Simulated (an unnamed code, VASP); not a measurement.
**HfO2 in VASP and in the unnamed code**

```
Hf O
1.0
     3.60430    0.00000    0.00000
     0.00000    3.60430    0.00000
     0.00000    0.00000    5.26397
Hf O
2 4
Direct
  0.50000 0.50000 0.50000
  0.00000 0.00000 0.00000
  0.00000 0.48709 0.70118
  0.50000 0.98709 0.81467
  0.50000 0.98709 0.31467
  0.00000 0.48709 0.20118
```

Change from the starting cell: all O atoms moved +0.062 Å, as atom 3 towards its neighbour atom 2 (Hf) at 2.420 Å.

Alike in both runs: task single point; functional PBE; k mesh 6 × 6 × 4; occupations gaussian, width 0.05 eV; no spin polarisation.

```csv
,VASP,unnamed code
version,VASP 6.6.1,unnamed code
potentials or method,"VASP PAW PBE potentials, release 64 (Hf_pv, O)","scalar-relativistic, plane waves, PAW"
plane-wave cutoff (eV),520,420
valence electrons in the cell,44,76
```

|  | VASP | unnamed code | unnamed code less VASP |
| --- | --- | --- | --- |
| gap on the k mesh at the Fermi level (eV) | 4.66 | 4.68 | +0.022 |
| least direct gap on the mesh (eV) | 4.72 | 4.74 | +0.016 |
| pressure (GPa) | -2.7 | 0.5 | +3.13 |
| traceless stress, the component that is largest in VASP (GPa) | -0.27 | -0.21 | +0.061 |
| rms of the force components (eV/Å) | 0.262 | 0.267 | +0.0058 |

Atom by atom the forces differ by 0.024 eV/Å (rms over components). The functional is the same, so the differences come from potentials, cutoffs and numerics. VASP's potentials hold 44 valence electrons a cell and the unnamed code's 76, so a difference there can come from the potentials and not from the codes.

Spin-orbit coupling is off throughout.

Time and hardware:

|  | VASP | unnamed code |
| --- | --- | --- |
| wall time | not given | 13 s |
| run on | 1 core | 1 thread |
| processor | Intel Xeon Platinum 8259CL (Skylake/Cascade Lake) | Arm Neoverse V2 |
| launch command | `mpirun -np 1 vasp_std > vasp.out` | `dft run input.yaml --threads 1 --pin off --max-ram 2560MiB --backend cpu --events-out ev --progress --plain --runs-dir out` |

Each run was timed once on a host shared with other jobs, which can slow it. A run may also have computed things that aren't shown. The unnamed code was a development build.
